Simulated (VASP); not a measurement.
# Ta32F (a cell with a defect) in VASP: single point with PBE

Aim: the single point of Ta32F (a cell with a defect) with PBE.

All numbers are computed with VASP 6.6.1; they aren't measurements. Logs are shortened: lines on timing, memory, paths and dates and some standing lists are left out, and cuts for length are marked.

**1. The cell of the first run**

The cell holds a defect, 33 atoms: a = 9.392 Å, b = 9.392 Å, c = 9.392 Å, α = 60.00°, β = 60.00°, γ = 60.00°.

**2. Single point, PBE**

File INCAR:

```
  PREC = Accurate
  ENCUT = 520
  EDIFF = 1E-6
  ISMEAR = 1
  SIGMA = 0.1
  LREAL = Auto
  LASPH = True
  NELM = 100
  ALGO = Normal
  ISIF = 2
  LWAVE = False
  LCHARG = True
  GGA = PE
  LELF = True
  LVHAR = True
  NBANDS = 202
  LUSENCCL = False
```

File KPOINTS:

```
Automatic mesh
0
Gamma
  2 2 2
```

File POSCAR:

```
Ta32F
1.0
    0.0000000000      6.6414755500      6.6414755500
    6.6414755500      0.0000000000      6.6414755500
    6.6414755500      6.6414755500      0.0000000000
Ta F
32 1
Direct
   -0.0035367500     -0.0021703900      0.0024674200
    0.1223417700      0.1211524300      0.1302864200
    0.2518582000      0.2466202100      0.2469743400
    0.3851999600      0.3644166500      0.3545915700
   -0.0035241700      0.0046656300      0.5021825600
    0.1239346700      0.1241591500      0.6259941100
    0.2403260300      0.2289599300      0.7712568500
    0.3751313700      0.3747286000      0.8794473400
   -0.0004426700      0.5001393900      0.0020048100
    0.1267723700      0.6230346800      0.1238914900
    0.2501574600      0.7537409300      0.2465619900
    0.3755660000      0.8758932300      0.3744163800
   -0.0038173100      0.4996662900      0.5006438500
    0.1038466300      0.6458565100      0.6358359200
    0.2497191700      0.7501887800      0.7520159800
    0.3735057600      0.8699491100      0.8791429700
    0.4985700800     -0.0021387500      0.0024118100
    0.6290619700      0.1209287900      0.1235595000
    0.7516424200      0.2482814700      0.2500788600
    0.8801467100      0.3762446100      0.3725719500
    0.5014288600     -0.0017597000      0.5001641500
    0.6289978700      0.1208796600      0.6255399200
    0.7519296600      0.2513801000      0.7489280000
    0.8738065400      0.3742939600      0.8761157200
    0.5030152200      0.4980389600     -0.0042663900
    0.6256001400      0.6258344600      0.1244363500
    0.7520231100      0.7532771000      0.2470617300
    0.8734211700      0.8764165900      0.3772472800
    0.5213776400      0.5095428400      0.4907722500
    0.6286923200      0.6276610100      0.6241014200
    0.7451193800      0.7533146200      0.7537173000
    0.8732726700      0.8767590700      0.8793161000
    0.3126153100      0.4379203900      0.5624852100
```

Potentials or basis: VASP PAW PBE potentials, release 64 (Ta_pv, F).

The run is started by

```bash
$ cat potpaw_PBE.64/Ta_pv/POTCAR potpaw_PBE.64/F/POTCAR > POTCAR
$ mpirun -np 1 vasp_std > vasp.out
```

OUTCAR:

```text
PREC = Accurate
   ENCUT = 520
   EDIFF = 1E-6
   ISMEAR = 1
   LREAL = Auto
   LASPH = True
   NELM = 100
   ISIF = 2
   GGA = PE

 ion  position               nearest neighbor table
   1  0.996  0.998  0.002-  18 2.82  32 2.82  28 2.87  10 2.87  24 2.89   6 2.89   2 2.89  16 2.89
                             7 3.16  27 3.25  11 3.31  19 3.31  15 3.31  23 3.31
   2  0.122  0.121  0.130-   7 2.76  11 2.82  19 2.84   3 2.85   5 2.85  17 2.89   1 2.89   9 2.91
                            28 3.28  12 3.30  20 3.30  16 3.34  24 3.34   8 3.36
   3  0.252  0.247  0.247-   4 2.75   8 2.82  12 2.84   2 2.85  20 2.85  10 2.89  18 2.89   6 2.91
                            17 3.28   9 3.30   5 3.30  25 3.34  21 3.34  13 3.37
   4  0.385  0.364  0.355-  33 2.07   3 2.75  25 2.75  21 2.82  19 2.82  13 2.99  11 2.99  18 3.15
                             7 3.20  29 3.20  10 3.25   6 3.34  26 3.34  22 3.42
   5  0.996  0.005  0.502-  14 2.75  22 2.82   6 2.84  20 2.85   2 2.85  28 2.89  32 2.89  12 2.91
                            23 3.28  19 3.30   3 3.30  31 3.34  15 3.34  11 3.36
   6  0.124  0.124  0.626-   7 2.82   5 2.84  23 2.85  15 2.87  13 2.88   1 2.89  21 2.89   3 2.91
                            20 3.30  32 3.31  12 3.32  24 3.32   4 3.34  16 3.34
   7  0.240  0.229  0.771-  33 2.08  16 2.76   2 2.76   6 2.82  24 2.82  22 2.99   8 2.99   1 3.16
                             4 3.20  14 3.20  17 3.26  21 3.34   9 3.34  13 3.42
   8  0.375  0.375  0.879-  25 2.82   3 2.82  15 2.88   9 2.88  23 2.89  17 2.89  29 2.99   7 2.99
                            10 3.27  18 3.31   2 3.36  30 3.36  22 3.37  14 3.42
   9  1.000  0.500  0.002-  14 2.82  20 2.84  10 2.85  26 2.87   8 2.88  32 2.89  24 2.89   2 2.91
[... 32 lines left out ...]
                            23 3.28  15 3.30  31 3.30   3 3.34  19 3.34  11 3.36
  26  0.626  0.626  0.124-  29 2.82  31 2.84  17 2.85   9 2.87  11 2.88  27 2.89  19 2.90  25 2.91
                            16 3.30  32 3.31  24 3.32  12 3.32  20 3.34   4 3.34
  27  0.752  0.753  0.247-  18 2.82  32 2.82  28 2.87  10 2.87  12 2.89  26 2.89  20 2.89  30 2.89
                            29 3.15   1 3.25  13 3.31  21 3.31  17 3.31   9 3.31
  28  0.873  0.876  0.377-  19 2.85  21 2.85  27 2.87   1 2.87   5 2.89  31 2.89  11 2.89  13 2.89
                            14 3.25  22 3.27  30 3.28   2 3.28  18 3.31  10 3.37
  29  0.521  0.510  0.491-  33 2.07  30 2.75  20 2.75  26 2.82  12 2.82  22 2.99   8 2.99  27 3.15
                             4 3.20  14 3.20  23 3.25  15 3.34  19 3.34  11 3.43
  30  0.629  0.628  0.624-  29 2.75  13 2.82  21 2.84  25 2.85  31 2.85  23 2.89  27 2.89  15 2.91
                            28 3.28  24 3.30  16 3.30  12 3.34  20 3.34   8 3.36
  31  0.745  0.753  0.754-  14 2.75  22 2.82  26 2.84  16 2.85  30 2.85  28 2.89  32 2.89  24 2.91
                            17 3.28  21 3.30  25 3.30   5 3.34   9 3.34  13 3.37
  32  0.873  0.877  0.879-   1 2.82  27 2.82  23 2.87  17 2.87  15 2.89   9 2.89   5 2.89  31 2.89
                            14 3.15  18 3.24   6 3.31  22 3.31  10 3.31  26 3.31
  33  0.313  0.438  0.562-  29 2.07  14 2.07   4 2.07   7 2.08

  LATTYP: Found a face centered cubic cell.
 ALAT       =    13.2829511000

  Lattice vectors:

 A1 = (   0.0000000000,   6.6414755500,   6.6414755500)
 A2 = (   6.6414755500,   0.0000000000,   6.6414755500)
 A3 = (   6.6414755500,   6.6414755500,   0.0000000000)

Analysis of symmetry for initial positions (statically):
=====================================================================
 Subroutine PRICEL returns:
 Original cell was already a primitive cell.

 Routine SETGRP: Setting up the symmetry group for a
 face centered cubic supercell.

 Subroutine GETGRP returns: Found  1 space group operations
 (whereof  1 operations were pure point group operations)
 out of a pool of 48 trial point group operations.

The static configuration has the point symmetry C_1 .

Analysis of symmetry for dynamics (positions and initial velocities):
=====================================================================
 Subroutine PRICEL returns:
 Original cell was already a primitive cell.

 Routine SETGRP: Setting up the symmetry group for a
 face centered cubic supercell.

 Subroutine GETGRP returns: Found  1 space group operations
 (whereof  1 operations were pure point group operations)
 out of a pool of 48 trial point group operations.

The dynamic configuration has the point symmetry C_1 .

 Subroutine INISYM returns: Found  1 space group operations
 (whereof  1 operations are pure point group operations),
 and found     1 'primitive' translations

----------------------------------------------------------------------------------------

                                     Primitive cell

[... 92 lines left out ...]
    -0.037642237  0.037642237  0.037642237     0.500000000  0.000000000  0.000000000
     0.037642237 -0.037642237  0.037642237     0.000000000  0.500000000  0.000000000
     0.037642237  0.037642237 -0.037642237     0.000000000  0.000000000  0.500000000

  Length of vectors
     0.065198268  0.065198268  0.065198268

  Shift w.r.t. Gamma in fractional coordinates (k-lattice)
     0.000000000  0.000000000  0.000000000

 Subroutine IBZKPT returns following result:
 ===========================================

 Found      8 irreducible k-points:

 Following reciprocal coordinates:
            Coordinates               Weight
  0.000000  0.000000  0.000000      1.000000
  0.500000  0.000000  0.000000      1.000000
  0.000000  0.500000  0.000000      1.000000
  0.000000  0.000000  0.500000      1.000000
  0.500000  0.500000  0.500000      1.000000
  0.500000  0.500000  0.000000      1.000000
  0.000000  0.500000  0.500000      1.000000
  0.500000  0.000000  0.500000      1.000000
   k-points           NKPTS =      8   k-points in BZ     NKDIM =      8   number of bands    NBANDS=    202
   number of dos      NEDOS =    301   number of ions     NIONS =     33
   total plane-waves  NPLWV = 343000
   dimension x,y,z NGX =    70 NGY =   70 NGZ =   70
   dimension x,y,z NGXF=   140 NGYF=  140 NGZF=  140
   ions per type =              32   1
   NGX,Y,Z   is equivalent  to a cutoff of  12.39, 12.39, 12.39 a.u.
   NGXF,Y,Z  is equivalent  to a cutoff of  24.78, 24.78, 24.78 a.u.
 SYSTEM =  unknown system
   PREC   = accura    normal or accurate (medium, high low for compatibility)
   ISTART =      0    job   : 0-new  1-cont  2-samecut
   ICHARG =      2    charge: 1-file 2-atom 10-const
   ISPIN  =      1    spin polarized calculation?
   LNONCOLLINEAR =      F non collinear calculations
   LSORBIT =      F    spin-orbit coupling
   LASPH  =      T    aspherical Exc in radial PAW
   ENCUT  =  520.0 eV  38.22 Ry    6.18 a.u.  17.46 17.46 17.46*2*pi/ulx,y,z
   NELM   =    100;   NELMIN=  2; NELMDL= -5     # of ELM steps
   EDIFF  = 0.1E-05   stopping-criterion for ELM
   LREAL  =      T    real-space projection
   EDIFFG = 0.1E-04   stopping-criterion for IOM
   NSW    =      0    number of steps for IOM
   IBRION =     -1    ionic relax: 0-MD 1-quasi-New 2-CG
   NFREE  =      0    steps in history (QN), initial steepest desc. (CG)
   ISIF   =      2    stress and relaxation
   ISYM   =      2    0-nonsym 1-usesym 2-fastsym
   POTIM  = 0.5000    time-step for ionic-motion
   TEBEG  =    0.0;   TEEND  =   0.0 temperature during run
   PSTRESS=    0.0 pullay stress
   NELECT =     359.0000    total number of electrons
   NUPDOWN=      -1.0000    fix difference up-down
   EMIN   =  10.00;   EMAX   =-10.00  energy-range for DOS
   EFERMI =   0.00;   METHOD = LEGACY
   ISMEAR =     1;   SIGMA  =   0.10  broadening in eV -4-tet -1-fermi 0-gaus
   EFERMI_NEDOS =   21; number of points for ismear=-14 and -15
   IALGO  =     38    algorithm
   IMIX   =      4    mixing-type and parameters
     AMIX     =   0.40;   BMIX     =  1.00
     AMIX_MAG =   1.60;   BMIX_MAG =  1.00
  volume/ion in A,a.u.               =      17.75       119.81
  Fermi-wavevector in a.u.,A,eV,Ry     =   1.390481  2.627628 26.306014  1.933438
  Thomas-Fermi vector in A             =   2.514412
   LORBIT       =      0    0 simple, 1 ext, 2 COOP (PROOUT), +10 PAW based schemes
   GGA     = PE    functional components
   LHFCALC =     F    Hartree Fock is set to
   AEXX    =    0.0000 exact exchange contribution
   IVDW    =     0    specifies the selected vdW correction
   LEPSILON=     F    determine dielectric tensor
   LRPA    =     F    only Hartree local field effects (RPA)
 non-spin polarized calculation
 Methfessel and Paxton  Order N= 1 SIGMA  =   0.10
  energy-cutoff  :      520.00
  volume of cell :      585.90
 maximum number of plane-waves:     15808
 NGX is ok and might be reduce to    70

 number of electron     358.9999998 magnetization

 Free energy of the ion-electron system (eV)
  ---------------------------------------------------
  ext. energy  EPLUGINS =         0.00000000
  ---------------------------------------------------
  free energy    TOTEN  =      -380.17994159 eV

  energy without entropy =     -380.14637532  energy(sigma->0) =     -380.16875283

 E-fermi :   5.5306     XC(G=0): -12.5864

 val. band max:        5.5291203771   @ k =   0.0000   0.5000   0.5000
 cond. band min:       5.5510424794   @ k =   0.0000   0.0000   0.5000
 fundamental gap:      0.0219221024
 Fermi energy:         5.5306473580

 k-point     1 :       0.0000    0.0000    0.0000
  band No.  band energies     occupation
      1     -29.3177      2.00000
      2     -28.8919      2.00000
      3     -28.8905      2.00000
      4     -28.8330      2.00000
      5     -28.7889      2.00000
      6     -28.7602      2.00000
[... 1541 lines left out ...]
    190       6.3436     -0.00000
    191       6.4622     -0.00000
 [bands above 191 left out]

------------------------ aborting loop because EDIFF is reached ----------------------------------------

  FORCE on cell =-STRESS in cart. coord.  units (eV):
  Direction    XX          YY          ZZ          XY          YZ          ZX
  --------------------------------------------------------------------------------------
  -------------------------------------------------------------------------------------
  Total       16.0122288     11.2530276     15.9110055     -0.0058410      0.0600279     -0.0050056
  in kB       43.7863394     30.7720364     43.5095386     -0.0159725      0.1641498     -0.0136881
  external PRESSURE =      39.3559715 kB  Pullay stress =       0.0000000 kB

 VOLUME and BASIS-vectors are now :
 -----------------------------------------------------------------------------
  energy-cutoff  :      520.00
  volume of cell :      585.90
      direct lattice vectors                 reciprocal lattice vectors
     0.000000000  6.641475550  6.641475550    -0.075284475  0.075284475  0.075284475
     6.641475550  0.000000000  6.641475550     0.075284475 -0.075284475  0.075284475
     6.641475550  6.641475550  0.000000000     0.075284475  0.075284475 -0.075284475

 POSITION                                       TOTAL-FORCE (eV/Angst)
 -----------------------------------------------------------------------------------
      6.64345      6.63437     13.24505        -0.000282      0.230614      0.404599
      1.66992      1.67782      1.61716         0.040823      0.128346     -0.018047
      3.27820      3.31298      3.31063        -0.016035     -0.128080     -0.038759
      4.77528      4.91331      4.97856        -0.828778     -0.167637      0.003688
      3.36622      9.95330      6.64906         0.015030     -0.118884      0.042097
      4.98212      4.98063      1.64771         0.240543      0.060126      0.135007
[... 25 lines left out ...]
     11.66293     11.63978     11.62279        -0.406211     -0.220561     -0.009537
      6.64417      5.81196      4.98466        -0.000537     -0.025263     -0.018403
 -----------------------------------------------------------------------------------
    total drift:                                0.000387      0.002782     -0.003773

  FREE ENERGIE OF THE ION-ELECTRON SYSTEM (eV)
  ---------------------------------------------------
  free  energy   TOTEN  =      -380.1799415856 eV

  energy  without entropy=     -380.1463753198  energy(sigma->0) =     -380.16875283
```

Wall time 7 min (1 × NVIDIA H100 80GB with 1 thread of AMD EPYC 7R13 (Zen 3), shared host); peak memory 2 GiB.

What came out:

| Quantity | Value |
| --- | --- |
| Free energy | -380.1799 eV |
| Pressure | 3.9 GPa |
| Largest force | 0.846 eV/Å |
| Band gap on the k mesh | zero (an odd number of electrons rules out a gap without spin polarisation) |

Forces on the atoms (eV/Å):
```
Ta   0.000  0.231  0.405
Ta   0.041  0.128 -0.018
Ta  -0.016 -0.128 -0.039
Ta  -0.829 -0.168  0.004
Ta   0.015 -0.119  0.042
Ta   0.241  0.060  0.135
Ta   0.003  0.173 -0.810
Ta   0.111  0.204  0.000
Ta  -0.136 -0.063  0.246
Ta   0.026  0.218 -0.002
Ta   0.000 -0.199  0.102
Ta  -0.237  0.061 -0.133
Ta  -0.001 -0.204 -0.109
Ta   0.826 -0.166 -0.001
Ta  -0.137 -0.069 -0.241
Ta  -0.040  0.129 -0.019
Ta   0.000 -0.220  0.022
Ta   0.408 -0.223 -0.007
Ta   0.137 -0.069 -0.241
Ta  -0.036  0.132  0.019
Ta   0.136 -0.062  0.246
Ta  -0.111  0.205 -0.001
Ta  -0.001 -0.218 -0.018
Ta  -0.240  0.062  0.135
Ta  -0.015 -0.119  0.043
Ta   0.239  0.061 -0.133
Ta  -0.003  0.218 -0.393
Ta  -0.024  0.218 -0.002
Ta  -0.002  0.172  0.812
Ta   0.037  0.130  0.020
Ta   0.015 -0.129 -0.037
Ta  -0.406 -0.221 -0.010
F   -0.001 -0.025 -0.018
```

Stress tensor (GPa, compression positive):
```
4.38 0.00 0.00
0.00 3.08 0.02
0.00 0.02 4.35
```

Levels at points of the mesh, in eV from the Fermi level:
| k point | band 178 | band 179 | band 180 | band 181 | band 182 | band 183 |
| --- | --- | --- | --- | --- | --- | --- |
| (0.00, 0.00, 0.00) | -0.51 | -0.51 | -0.01 | 0.45 | 0.68 | 0.70 |
| (0.50, 0.00, 0.00) | -0.04 | -0.02 | 0.00 | 0.02 | 0.05 | 0.09 |
| (0.00, 0.50, 0.00) | -0.04 | -0.02 | 0.00 | 0.02 | 0.05 | 0.09 |
| (0.00, 0.00, 0.50) | -0.04 | -0.02 | 0.00 | 0.02 | 0.05 | 0.09 |
| (0.50, 0.50, 0.50) | -0.04 | -0.02 | 0.00 | 0.02 | 0.05 | 0.09 |
| (0.50, 0.50, 0.00) | -0.17 | -0.15 | 0.00 | 0.02 | 0.22 | 0.25 |
| (0.00, 0.50, 0.50) | -0.17 | -0.15 | 0.00 | 0.02 | 0.22 | 0.25 |
| (0.50, 0.00, 0.50) | -0.28 | -0.17 | 0.03 | 0.06 | 0.07 | 0.21 |

Caveat: the k points lie up to 0.41 Å⁻¹ apart, too coarse for converged energies and pressures of a metal; spin-orbit coupling is left out, which moves the levels of the heavy elements.

The gap in the log of VASP goes by the Fermi energy; the results here count the filled bands.